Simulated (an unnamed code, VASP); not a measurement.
Two plane-wave programs on AgBr

```
Ag Br
1.0
     4.09212    0.00000    0.04146
     0.00000    4.09190    0.00000
    -0.05767    0.00000    5.78353
Ag Br
2 2
Direct
  0.74997 0.75000 0.74998
  0.25003 0.25000 0.25002
  0.24998 0.25000 0.75000
  0.75002 0.75000 0.25000
```

Alike in both runs: task single point; functional LDA; k mesh 6 × 6 × 4; no spin polarisation.

|  | VASP | unnamed code |
| --- | --- | --- |
| version | VASP 6.6.1 | unnamed code |
| potentials or method | VASP PAW LDA potentials, release 64 (Ag, Br) | plane waves, PAW |
| plane-wave cutoff (eV) | 500 | 420 |
| occupations | gaussian, width 0.01 eV | fixed |
| valence electrons in the cell | 36 | 52 |

|  | VASP | unnamed code | unnamed code less VASP |
| --- | --- | --- | --- |
| gap on the k mesh at the Fermi level (eV) | 0.41 | 0.38 | -0.032 |
| pressure (GPa) | -5.0 | -5.1 | -0.05 |

LDA's correlation is that of Perdew and Zunger in VASP and of Perdew and Wang (1992) in the unnamed code. VASP's potentials hold 36 valence electrons a cell and the unnamed code's 52, so a difference there can come from the potentials and not from the codes.

Run times:

- unnamed code: 10 s of wall time on 2 threads of an Arm Neoverse N1, started by `dft run input.yaml --threads 2 --pin off --max-ram 2211MiB --backend cpu --events-out ev --progress --plain --runs-dir out`.

Each time is that of a single run on a host shared with other jobs, which can slow it. A run may also have computed things that aren't shown. The unnamed code was a development build.
